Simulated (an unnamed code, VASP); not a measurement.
# Cu4WS4 in VASP and in the unnamed code

```
Cu W S
1.0
     4.94482    0.00000    0.00000
    -2.47241    4.28234    0.00000
     0.00000    0.00000    8.83229
Cu W S
4 1 4
Direct
  0.50000 0.00000 0.00000
  0.00000 0.50000 0.00000
  0.50000 0.50000 0.00000
  0.00000 0.00000 0.50000
  0.00000 0.00000 0.00000
  0.00000 0.00000 0.24942
  0.00000 0.00000 0.75058
  0.33333 0.66667 0.50000
  0.66667 0.33333 0.50000
```

Alike in both runs: functional PBE; k mesh 6 × 6 × 2; occupations gaussian, width 0.1 eV; collinear spin.

The unnamed code relaxed the structure, and its values are those at the end. VASP's run is a single point on that final structure, the one shown.

|  | VASP | unnamed code |
| --- | --- | --- |
| version | VASP 6.6.1 | unnamed code |
| potentials or method | VASP PAW PBE potentials, release 64 (Cu, W_sv, S) | scalar-relativistic, plane waves, PAW |
| plane-wave cutoff (eV) | 520 | 420 |
| valence electrons in the cell | 82 | 114 |

|  | VASP | unnamed code | unnamed code less VASP |
| --- | --- | --- | --- |
| gap on the k mesh at the Fermi level (eV) | none | none | - |
| pressure (GPa) | 0.4 | 0.1 | -0.32 |
| rms of the force components (eV/Å) | 0.017 | 0.004 | -0.0136 |
| net moment per atom (μB) | 0.00 | 0.00 | -0.004 |

A gap of «none» marks a metal or a gap that the smearing closes. VASP's potentials hold 82 valence electrons a cell and the unnamed code's 114, so a difference there can come from the potentials and not from the codes. The unnamed code's warnings: seeded moment not kept.

Spin-orbit coupling is off throughout.

How long it took:

- unnamed code: 104 s of wall time on 1 thread of an Intel Xeon 6975P-C (Granite Rapids), started by `dft run input.yaml --threads 1 --pin off --max-ram 2560MiB --backend cpu --events-out ev --progress --plain --runs-dir out`.

Each time is that of a single run on a host shared with other jobs, which can slow it. The unnamed code's time covers its whole relaxation, of 6 steps. The unnamed code was a development build. These times show the scale of the cost.
